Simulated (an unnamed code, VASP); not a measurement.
## One calculation of La, two programs

```
La
1.0
     3.77972    0.00000    0.00000
     0.00000    6.10309    0.00000
     0.00000    0.00000   20.36440
La
4
Cartesian
  0.0000 4.5773 8.1576
  1.8899 1.5258 9.1316
  1.8899 4.5773 11.2328
  0.0000 1.5258 12.2068
```

Alike in both runs: functional PBE; k mesh 11 × 7 × 1; occupations fermi-dirac, width 0.1 eV; no spin polarisation.

The unnamed code relaxed the structure, and its values are those at the end. VASP's run is a single point on that final structure, the one shown.

|  | VASP | unnamed code |
| --- | --- | --- |
| version | VASP 6.6.1 | unnamed code |
| potentials or method | VASP PAW PBE potentials, release 64 (La) | PAW with the unnamed code's default frozen-core files, scalar-relativistic |
| plane-wave cutoff (eV) | 520 | 420 |
| valence electrons in the cell | 44 | 44 |

|  | VASP | unnamed code | unnamed code less VASP |
| --- | --- | --- | --- |
| rms of the force components (eV/Å) | 0.005 | 0.000 | -0.0044 |

The unnamed code's warnings: stress scf threshold loose.

Neither program's run includes spin-orbit coupling.

Time and hardware:

|  | unnamed code | VASP |
| --- | --- | --- |
| wall time | 123 s | not given |
| run on | 2 threads | 1 core |
| processor | Arm Neoverse V2 | AMD EPYC 9R45 (Zen 5) |
| launch command | `dft run input.yaml --threads 2 --pin off --max-ram 4096MiB --backend cpu --events-out ev --progress --plain --runs-dir out` | `mpirun -np 1 vasp_std > vasp.out` |

Each time is that of a single run on a host shared with other jobs, which can slow it. The unnamed code's time covers its whole relaxation, of 5 steps. The unnamed code was a development build. These times show the scale of the cost.
